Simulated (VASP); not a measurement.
# AlC (F-43m) in VASP: relaxation of cell and atoms with PBE

Aim: the relaxation of cell and atoms of AlC with PBE.

Everything below comes from runs of VASP 6.6.1. Logs are shortened: lines on timing, memory, paths and dates and some standing lists are left out, and cuts for length are marked.

## (1) The cell of the first run

Symmetry: F-43m, No. 216, cubic system. The conventional cell has a = 4.598 Å, b = 4.598 Å, c = 4.598 Å, α = 90.00°, β = 90.00°, γ = 90.00°. Al (site symmetry -43m) has 4 C at 1.99 Å within 2.6 Å. C (site symmetry -43m) has 4 Al at 1.99 Å within 2.6 Å.

## (2) Relaxation of cell and atoms, PBE

INCAR reads:

```
PREC = Accurate ; ENCUT = 600
EDIFF = 1E-7 ; ISMEAR = 0
SIGMA = 0.2 ; LREAL = F
LASPH = T ; NELM = 120
ALGO = Normal ; ISIF = 3
LWAVE = F ; LCHARG = F
GGA = PE ; IBRION = 2
NSW = 36 ; EDIFFG = -0.08
GGA_COMPAT = F ; NELMIN = 4
```

KPOINTS reads:

```
Automatic mesh
0
Gamma
  7 7 7
```

POSCAR reads:

```
AlC
1.0
    0.0000000000      2.2989283000      2.2989283000
    2.2989283000      0.0000000000      2.2989283000
    2.2989283000      2.2989283000      0.0000000000
Al C
1 1
Direct
    0.0000000000      0.0000000000      0.0000000000
    0.2500000000      0.2500000000      0.2500000000
```

Potentials or basis: VASP PAW PBE potentials, release 64 (Al, C).

Started as:

```bash
$ cat potpaw_PBE.64/Al/POTCAR potpaw_PBE.64/C/POTCAR > POTCAR
$ mpirun -np 1 vasp_std > vasp.out
```

OUTCAR:

```text
PREC = Accurate
   ENCUT = 600
   EDIFF = 1E-7
   ISMEAR = 0
   LREAL = F
   LASPH = T
   NELM = 120
   ISIF = 3
   GGA = PE
   IBRION = 2
   NSW = 36
   EDIFFG = -0.08
   NELMIN = 4

 ion  position               nearest neighbor table
   1  0.000  0.000  0.000-   2 1.99   2 1.99   2 1.99   2 1.99
   2  0.250  0.250  0.250-   1 1.99   1 1.99   1 1.99   1 1.99

  LATTYP: Found a face centered cubic cell.
 ALAT       =     4.5978566000

  Lattice vectors:

 A1 = (   0.0000000000,   2.2989283000,   2.2989283000)
 A2 = (   2.2989283000,   0.0000000000,   2.2989283000)
 A3 = (   2.2989283000,   2.2989283000,   0.0000000000)

Analysis of symmetry for initial positions (statically):
=====================================================================
 Subroutine PRICEL returns:
 Original cell was already a primitive cell.

 Routine SETGRP: Setting up the symmetry group for a
 face centered cubic supercell.

 Subroutine GETGRP returns: Found 24 space group operations
 (whereof 24 operations were pure point group operations)
 out of a pool of 48 trial point group operations.

The static configuration has the point symmetry T_d .

Analysis of symmetry for dynamics (positions and initial velocities):
=====================================================================
 Subroutine PRICEL returns:
 Original cell was already a primitive cell.

 Routine SETGRP: Setting up the symmetry group for a
 face centered cubic supercell.

 Subroutine GETGRP returns: Found 24 space group operations
 (whereof 24 operations were pure point group operations)
 out of a pool of 48 trial point group operations.

The dynamic configuration has the point symmetry T_d .

 Subroutine INISYM returns: Found 24 space group operations
 (whereof 24 operations are pure point group operations),
 and found     1 'primitive' translations

----------------------------------------------------------------------------------------

                                     Primitive cell

  volume of cell :      24.3000

  direct lattice vectors                    reciprocal lattice vectors
     0.000000000  2.298928300  2.298928300    -0.217492646  0.217492646  0.217492646
     2.298928300  0.000000000  2.298928300     0.217492646 -0.217492646  0.217492646
     2.298928300  2.298928300  0.000000000     0.217492646  0.217492646 -0.217492646

  length of vectors
     3.251175581  3.251175581  3.251175581     0.376708314  0.376708314  0.376708314

  position of ions in fractional coordinates (direct lattice)
[... 65 lines left out ...]
   PREC   = accura    normal or accurate (medium, high low for compatibility)
   ISTART =      0    job   : 0-new  1-cont  2-samecut
   ICHARG =      2    charge: 1-file 2-atom 10-const
   ISPIN  =      1    spin polarized calculation?
   LNONCOLLINEAR =      F non collinear calculations
   LSORBIT =      F    spin-orbit coupling
   LASPH  =      T    aspherical Exc in radial PAW
   ENCUT  =  600.0 eV  44.10 Ry    6.64 a.u.   6.49  6.49  6.49*2*pi/ulx,y,z
   NELM   =    120;   NELMIN=  4; NELMDL= -5     # of ELM steps
   EDIFF  = 0.1E-06   stopping-criterion for ELM
   LREAL  =      F    real-space projection
   EDIFFG = -.8E-01   stopping-criterion for IOM
   NSW    =     36    number of steps for IOM
   IBRION =      2    ionic relax: 0-MD 1-quasi-New 2-CG
   NFREE  =      1    steps in history (QN), initial steepest desc. (CG)
   ISIF   =      3    stress and relaxation
   ISYM   =      2    0-nonsym 1-usesym 2-fastsym
   POTIM  = 0.5000    time-step for ionic-motion
   TEBEG  =    0.0;   TEEND  =   0.0 temperature during run
   PSTRESS=    0.0 pullay stress
   NELECT =       7.0000    total number of electrons
   NUPDOWN=      -1.0000    fix difference up-down
   EMIN   =  10.00;   EMAX   =-10.00  energy-range for DOS
   EFERMI =   0.00;   METHOD = LEGACY
   ISMEAR =     0;   SIGMA  =   0.20  broadening in eV -4-tet -1-fermi 0-gaus
   EFERMI_NEDOS =   21; number of points for ismear=-14 and -15
   IALGO  =     38    algorithm
   IMIX   =      4    mixing-type and parameters
     AMIX     =   0.40;   BMIX     =  1.00
     AMIX_MAG =   1.60;   BMIX_MAG =  1.00
  volume/ion in A,a.u.               =      12.15        81.99
  Fermi-wavevector in a.u.,A,eV,Ry     =   1.081198  2.043169 15.905076  1.168990
  Thomas-Fermi vector in A             =   2.217209
   LORBIT       =      0    0 simple, 1 ext, 2 COOP (PROOUT), +10 PAW based schemes
   GGA     = PE    functional components
   LHFCALC =     F    Hartree Fock is set to
   AEXX    =    0.0000 exact exchange contribution
   IVDW    =     0    specifies the selected vdW correction
   LEPSILON=     F    determine dielectric tensor
   LRPA    =     F    only Hartree local field effects (RPA)
 conjugate gradient relaxation of ions
 non-spin polarized calculation
 Gauss-broadening in eV      SIGMA  =   0.20
  energy-cutoff  :      600.00
  volume of cell :       24.30
 maximum number of plane-waves:       869
 NGX is ok and might be reduce to    28

--------------------------------------- Ionic step        1  -------------------------------------------

 number of electron       7.0000000 magnetization

 Free energy of the ion-electron system (eV)
  ---------------------------------------------------
  ext. energy  EPLUGINS =         0.00000000
  ---------------------------------------------------
  free energy    TOTEN  =       -11.71245724 eV

  energy without entropy =      -11.67508850  energy(sigma->0) =      -11.69377287

------------------------ aborting loop because EDIFF is reached ----------------------------------------

  FORCE on cell =-STRESS in cart. coord.  units (eV):
  Direction    XX          YY          ZZ          XY          YZ          ZX
  --------------------------------------------------------------------------------------
  -------------------------------------------------------------------------------------
  Total        0.8524558      0.8524558      0.8524558      0.0000000      0.0000000      0.0000000
  in kB       56.2051558     56.2051558     56.2051558      0.0000000      0.0000000      0.0000000
  external PRESSURE =      56.2051558 kB  Pullay stress =       0.0000000 kB
[... 59 lines left out ...]
--------------------------------------- Ionic step        3  -------------------------------------------

 number of electron       7.0000000 magnetization

 Free energy of the ion-electron system (eV)
  ---------------------------------------------------
  ext. energy  EPLUGINS =         0.00000000
  ---------------------------------------------------
  free energy    TOTEN  =       -11.72862124 eV

  energy without entropy =      -11.69065928  energy(sigma->0) =      -11.70964026

 E-fermi :   4.8643     XC(G=0): -10.2699

 val. band max:        4.8386382014   @ k =  -0.2857   0.2857   0.0000
 cond. band min:       4.9186729829   @ k =   0.2857   0.1429   0.0000
 fundamental gap:      0.0800347815
 Fermi energy:         4.8642926264

 k-point     1 :       0.0000    0.0000    0.0000
  band No.  band energies     occupation
      1      -7.2742      2.00000
      2       5.8029      0.00000
      3       5.8029      0.00000
      4       5.8029      0.00000
      5      10.5897      0.00000
      6      14.8568      0.00000
      7      14.8568      0.00000
[... 217 lines left out ...]
  FREE ENERGIE OF THE ION-ELECTRON SYSTEM (eV)
  ---------------------------------------------------
  free  energy   TOTEN  =       -11.7286212414 eV

  energy  without entropy=      -11.6906592760  energy(sigma->0) =      -11.70964026

 reached required accuracy - stopping structural energy minimisation
```

Run time: 11 s. Hardware: 1 thread of Intel Xeon 8481C, shared host; peak memory 0.15 GiB.

Results:

```
Free energy                           : -11.7286 eV
Relaxed volume                        : 12.63 Å³/atom
Relaxed cell                          : a = 3.293 Å, b = 3.293 Å, c = 3.293 Å, α = 60.00°, β = 60.00°, γ = 60.00°
Space group after relaxing (to 0.1 Å) : F-43m (No. 216)
Energy gained by relaxing             : 8.1 meV/atom
Ionic steps                           : 3
Pressure after relaxing               : 0.0 GPa
Band gap on the k mesh                : zero (an odd number of electrons rules out a gap without spin polarisation)
```

The path:
```csv
step,energy change (eV),largest force (eV/Å),pressure (GPa),volume (Å³)
1,0.0000,0.0000,5.62,24.30
2,-0.0108,0.0000,-2.93,25.83
3,-0.0162,0.0000,0.00,25.25
```

Final structure:
```xyz
2
Lattice="0.0000 2.3286 2.3286 2.3286 0.0000 2.3286 2.3286 2.3286 0.0000" Properties=species:S:1:pos:R:3 pbc="T T T"
Al    0.0000    0.0000    0.0000
C     1.1643    1.1643    1.1643
```

Caveat: an odd number of electrons without spin polarisation forces a metal; a magnetic or distorted state may lie lower.

The gap in the log of VASP goes by the Fermi energy; the results here count the filled bands.